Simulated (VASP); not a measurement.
Set up this calculation in VASP 6.6.1, as the native input.

```
Task                   : single point
Functional             : PBE
Potentials or basis    : VASP PAW PBE potentials, release 64 (B, N)
Cutoff                 : 600 eV
k mesh                 : 18 × 18 × 6
Occupations            : gaussian, width 0.02 eV
Spin                   : no spin polarisation
Dipole correction      : no
Further INCAR settings : ALGO = Normal; EDIFF = 1e-06; NBANDS = 16
```

The structure of BN lies in POSCAR:

```
BN
1.0
    2.4969713726      0.0000000000      0.0000000000
   -1.2484856863      2.1624406412      0.0000000000
    0.0000000000      0.0000000000      6.0836481443
B N
2 2
Direct
    0.3333333333      0.6666666667      0.2500000000
    0.6666666667      0.3333333333      0.7500000000
    0.3333333333      0.6666666667      0.7500000000
    0.6666666667      0.3333333333      0.2500000000
```

The input as run:

INCAR

```
ALGO = Normal
EDIFF = 1E-6
ENCUT = 600
GGA = PE
GGA_COMPAT = False
ISIF = 2
ISMEAR = 0
LASPH = True
LCHARG = False
LREAL = False
LWAVE = False
NBANDS = 16
NELM = 120
PREC = Accurate
SIGMA = 0.02
```

KPOINTS

```
k-points
0
Gamma
  18 18 6
```

Potentials or basis: VASP PAW PBE potentials, release 64 (B, N).

The run is started by

```bash
$ cat potpaw_PBE.64/B/POTCAR potpaw_PBE.64/N/POTCAR > POTCAR
$ mpirun -np 1 vasp_std > vasp.out
```

Results of the run:

| Quantity | Value |
| --- | --- |
| Pressure | 7.4 GPa |
| Band gap on the k mesh | 4.11 eV (least direct gap 4.42 eV) |

Caveat: the cell stands under pressure; this functional lacks dispersion, which binds layers or chains, so the pressure and a relaxed spacing across them are unreliable.

Wall time 63 s on 1 thread of Intel(R) Xeon(R) Processor (Emerald Rapids), with other jobs on the host, peak memory 0.21 GiB.
